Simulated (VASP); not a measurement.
# GaP (F-43m) in VASP: vibrations by perturbation theory with PBE

Aim: the vibrations by perturbation theory of GaP with PBE.

Everything below comes from runs of VASP 6.6.1. Logs are shortened: lines on timing, memory, paths and dates and some standing lists are left out, and cuts for length are marked.

## 1. The cell of the first run

It takes space group F-43m (No. 216, cubic). The conventional cell has a = 5.376 Å, b = 5.376 Å, c = 5.376 Å, α = 90.00°, β = 90.00°, γ = 90.00°. Within 3.1 Å of Ga (site symmetry -43m) lie 4 P at 2.33 Å. P (site symmetry -43m) has 4 Ga at 2.33 Å within 3.1 Å.

## 2. Vibrations by perturbation theory, PBE

INCAR reads:

```
  ALGO = Normal
  EDIFF = 1E-8
  ENCUT = 500
  GGA = PE
  GGA_COMPAT = False
  IBRION = 8
  ISIF = 2
  ISMEAR = 0
  LASPH = True
  LCHARG = True
  LREAL = False
  LWAVE = False
  NELM = 120
  NSW = 1
  PREC = Accurate
  SIGMA = 0.01
```

KPOINTS reads:

```
k-points
0
Gamma
  10 10 10
```

POSCAR reads:

```
GaP
1.0
    0.0000000000      2.6881711610      2.6881711610
    2.6881711610      0.0000000000      2.6881711610
    2.6881711610      2.6881711610      0.0000000000
Ga P
1 1
Direct
    0.0000000000      0.0000000000      0.0000000000
    0.2500000000      0.2500000000      0.2500000000
```

Potentials or basis: VASP PAW PBE potentials, release 64 (Ga_d, P).

Launch:

```console
$ cat potpaw_PBE.64/Ga_d/POTCAR potpaw_PBE.64/P/POTCAR > POTCAR
$ mpirun -np 1 vasp_std > vasp.out
```

OUTCAR:

```text
EDIFF = 1E-8
   ENCUT = 500
   GGA = PE
   IBRION = 8
   ISIF = 2
   ISMEAR = 0
   LASPH = True
   LREAL = False
   NELM = 120
   NSW = 1
   PREC = Accurate

 ion  position               nearest neighbor table
   1  0.000  0.000  0.000-   2 2.33   2 2.33   2 2.33   2 2.33
   2  0.250  0.250  0.250-   1 2.33   1 2.33   1 2.33   1 2.33

  LATTYP: Found a face centered cubic cell.
 ALAT       =     5.3763423220

  Lattice vectors:

 A1 = (   0.0000000000,   2.6881711610,   2.6881711610)
 A2 = (   2.6881711610,   0.0000000000,   2.6881711610)
 A3 = (   2.6881711610,   2.6881711610,   0.0000000000)

Analysis of symmetry for initial positions (statically):
=====================================================================
 Subroutine PRICEL returns:
 Original cell was already a primitive cell.

 Routine SETGRP: Setting up the symmetry group for a
 face centered cubic supercell.

 Subroutine GETGRP returns: Found 24 space group operations
 (whereof 24 operations were pure point group operations)
 out of a pool of 48 trial point group operations.

The static configuration has the point symmetry T_d .

Analysis of symmetry for dynamics (positions and initial velocities):
=====================================================================
 Subroutine PRICEL returns:
 Original cell was already a primitive cell.

 Routine SETGRP: Setting up the symmetry group for a
 face centered cubic supercell.

 Subroutine GETGRP returns: Found 24 space group operations
 (whereof 24 operations were pure point group operations)
 out of a pool of 48 trial point group operations.

The dynamic configuration has the point symmetry T_d .

 Subroutine INISYM returns: Found 24 space group operations
 (whereof 24 operations are pure point group operations),
 and found     1 'primitive' translations

----------------------------------------------------------------------------------------

                                     Primitive cell

  volume of cell :      38.8509

  direct lattice vectors                    reciprocal lattice vectors
     0.000000000  2.688171161  2.688171161    -0.186000061  0.186000061  0.186000061
     2.688171161  0.000000000  2.688171161     0.186000061 -0.186000061  0.186000061
     2.688171161  2.688171161  0.000000000     0.186000061  0.186000061 -0.186000061

  length of vectors
     3.801648114  3.801648114  3.801648114     0.322161556  0.322161556  0.322161556

  position of ions in fractional coordinates (direct lattice)
     0.000000000  0.000000000  0.000000000
     0.250000000  0.250000000  0.250000000

  ion indices of the primitive-cell ions
   primitive index   ion index
                 1           1
                 2           2

----------------------------------------------------------------------------------------

 KPOINTS: k-points

Automatic generation of k-mesh.
 Grid dimensions read from file:
 generate k-points for:   10   10   10

 Generating k-lattice:

  Cartesian coordinates                     Fractional coordinates (reciprocal lattice)
    -0.018600006  0.018600006  0.018600006     0.100000000  0.000000000  0.000000000
     0.018600006 -0.018600006  0.018600006     0.000000000  0.100000000  0.000000000
     0.018600006  0.018600006 -0.018600006     0.000000000  0.000000000  0.100000000

  Length of vectors
     0.032216156  0.032216156  0.032216156

  Shift w.r.t. Gamma in fractional coordinates (k-lattice)
     0.000000000  0.000000000  0.000000000

[... 76 lines left out ...]
   LHFCALC =     F    Hartree Fock is set to
   AEXX    =    0.0000 exact exchange contribution
   IVDW    =     0    specifies the selected vdW correction
   LEPSILON=     F    determine dielectric tensor
   LRPA    =     F    only Hartree local field effects (RPA)
 non-spin polarized calculation
 Gauss-broadening in eV      SIGMA  =   0.01
  energy-cutoff  :      500.00
  volume of cell :       38.85
 maximum number of plane-waves:       998
   NGX = 13   NGY = 13   NGZ = 13

--------------------------------------- Ionic step        1  -------------------------------------------

 number of electron      17.9999992 magnetization

 Free energy of the ion-electron system (eV)
  ---------------------------------------------------
  ext. energy  EPLUGINS =         0.00000000
  ---------------------------------------------------
  free energy    TOTEN  =        -9.07339809 eV

  energy without entropy =       -9.07339809  energy(sigma->0) =       -9.07339809

 E-fermi :   5.1351     XC(G=0): -10.0219

 val. band max:        5.0807217256   @ k =   0.0000   0.0000   0.0000
 cond. band min:       6.6134355764   @ k =   0.4000   0.4000   0.0000
 fundamental gap:      1.5327138508
 Fermi energy:         5.1350712987

 k-point     1 :       0.0000    0.0000    0.0000
  band No.  band energies     occupation
      1      -9.5453      2.00000
      2      -9.5453      2.00000
      3      -9.5453      2.00000
      4      -9.4323      2.00000
      5      -9.4323      2.00000
      6      -7.7280      2.00000
      7       5.0807      2.00000
      8       5.0807      2.00000
      9       5.0807      2.00000
     10       7.2518      0.00000
     11       8.9570      0.00000
     12       8.9570      0.00000
     13       8.9570      0.00000
[... 354 lines left out ...]
  band No.  band energies     occupation
      1      -9.6564      2.00000
      2      -9.4908      2.00000
      3      -9.4882      2.00000
      4      -9.4615      2.00000
      5      -9.4135      2.00000
      6      -5.6375      2.00000
      7      -0.4060      2.00000
      8       2.3439      2.00000
      9       2.7091      2.00000
     10       7.0711      0.00000
     11       8.2058      0.00000
     12      12.8802      0.00000
     13      13.3284      0.00000

 [... further k-points ...]
[... 5 lines left out ...]
  --------------------------------------------------------------------------------------
  -------------------------------------------------------------------------------------
  Total        1.5496887      1.5496887      1.5496887     -0.0000000      0.0000000     -0.0000000
  in kB       63.9078647     63.9078647     63.9078647     -0.0000000      0.0000000     -0.0000000
  external PRESSURE =      63.9078647 kB  Pullay stress =       0.0000000 kB

 VOLUME and BASIS-vectors are now :
 -----------------------------------------------------------------------------
  energy-cutoff  :      500.00
  volume of cell :       38.85
      direct lattice vectors                 reciprocal lattice vectors
     0.000000000  2.688171161  2.688171161    -0.186000061  0.186000061  0.186000061
     2.688171161  0.000000000  2.688171161     0.186000061 -0.186000061  0.186000061
     2.688171161  2.688171161  0.000000000     0.186000061  0.186000061 -0.186000061

 POSITION                                       TOTAL-FORCE (eV/Angst)
 -----------------------------------------------------------------------------------
      0.00000      0.00000      0.00000         0.000000     -0.000000     -0.000000
      1.34409      1.34409      1.34409        -0.000000      0.000000      0.000000
 -----------------------------------------------------------------------------------
    total drift:                                0.000000      0.000000      0.000000

  FREE ENERGIE OF THE ION-ELECTRON SYSTEM (eV)
  ---------------------------------------------------
  free  energy   TOTEN  =        -9.0733980876 eV

  energy  without entropy=       -9.0733980876  energy(sigma->0) =       -9.07339809

[... ionic steps 2 to 3 ...]

--------------------------------------- Ionic step        4  -------------------------------------------

------------------------ aborting loop because EDIFF is reached ----------------------------------------

[... ionic steps 5 to 6 ...]

--------------------------------------- Ionic step        7  -------------------------------------------

 Free energy of the ion-electron system (eV)
  ---------------------------------------------------
  ---------------------------------------------------
  free energy    TOTEN  =        -0.04797633 eV

  energy without entropy =       -0.04797633

------------------------ aborting loop because EDIFF is reached ----------------------------------------

 INTERNAL STRAIN TENSOR  FOR ION    2  DIRECTION 1   (eV/Angst):
 -----------------------------------------------------------------------------
     0.00776  0.00000  0.00000
     0.00000 -0.00244 -9.17848
     0.00000 -9.17848 -0.00244

 INTERNAL STRAIN TENSOR FOR ION    2 for displacements in x,y,z  (eV/Angst):
          X           Y           Z          XY          YZ          ZX
  --------------------------------------------------------------------------------
  x     0.00000     0.00000     0.00000     0.00000    -9.17848     0.00000
  y     0.00000     0.00000     0.00000     0.00000     0.00000    -9.17848
  z     0.00000     0.00000     0.00000    -9.17848     0.00000     0.00000

 SECOND DERIVATIVES (NOT SYMMETRIZED)
 ------------------------------------
               1X          1Y          1Z          2X          2Y          2Z
  1X   -11.034342    0.000000    0.000000   11.034342    0.000000    0.000000
  1Y     0.000000  -11.034342    0.000000    0.000000   11.034342    0.000000
  1Z     0.000000    0.000000  -11.034342    0.000000    0.000000   11.034342
  2X    11.053020    0.000000    0.000000  -11.053020    0.000000    0.000000
  2Y     0.000000   11.053020    0.000000    0.000000  -11.053020    0.000000
  2Z     0.000000    0.000000   11.053020    0.000000    0.000000  -11.053020

 Eigenvectors and eigenvalues of the dynamical matrix
 ----------------------------------------------------

   1 f  =   11.220182 THz    70.498485 2PiTHz  374.264999 cm-1    46.402925 meV
             X         Y         Z           dx          dy          dz
      0.000000  0.000000  0.000000    -0.554289   -0.000000   -0.000000
      1.344086  1.344086  1.344086     0.832324    0.000000    0.000000
[... 21 lines left out ...]
   6 f/i=    0.004377 THz     0.027503 2PiTHz    0.146009 cm-1     0.018103 meV
             X         Y         Z           dx          dy          dz
      0.000000  0.000000  0.000000     0.000000    0.000000    0.832324
      1.344086  1.344086  1.344086     0.000000    0.000000    0.554289

--------------------------------------------------------------------------------------------------------

 ELASTIC MODULI CONTR FROM IONIC RELAXATION (kBar)
 Direction    XX          YY          ZZ          XY          YZ          ZX
 --------------------------------------------------------------------------------
 XX          -0.0000      0.0000      0.0000     -0.0000      0.0000     -0.0000
 YY           0.0000     -0.0000      0.0000     -0.0000     -0.0000      0.0000
 ZZ           0.0000      0.0000     -0.0000      0.0000     -0.0000     -0.0000
 XY          -0.0000     -0.0000      0.0000   -311.5906      0.0000     -0.0000
 YZ           0.0000     -0.0000     -0.0000      0.0000   -311.5906      0.0000
 ZX          -0.0000      0.0000     -0.0000     -0.0000      0.0000   -311.5906
 --------------------------------------------------------------------------------
```

Wall time 4.1 min (1 thread of Intel Xeon (Emerald Rapids), shared host); peak memory 0.33 GiB.

Results:

```
Highest phonon frequency at Γ, LO-TO splitting left out : 374 cm⁻¹
```

Phonon frequencies in cm⁻¹ (negative: imaginary):
```tsv
q point	frequencies
(0.000, 0.000, 0.000)	0 0 0 374 374 374
```

Caveat: the cell stands under pressure or tension, which shifts response properties.
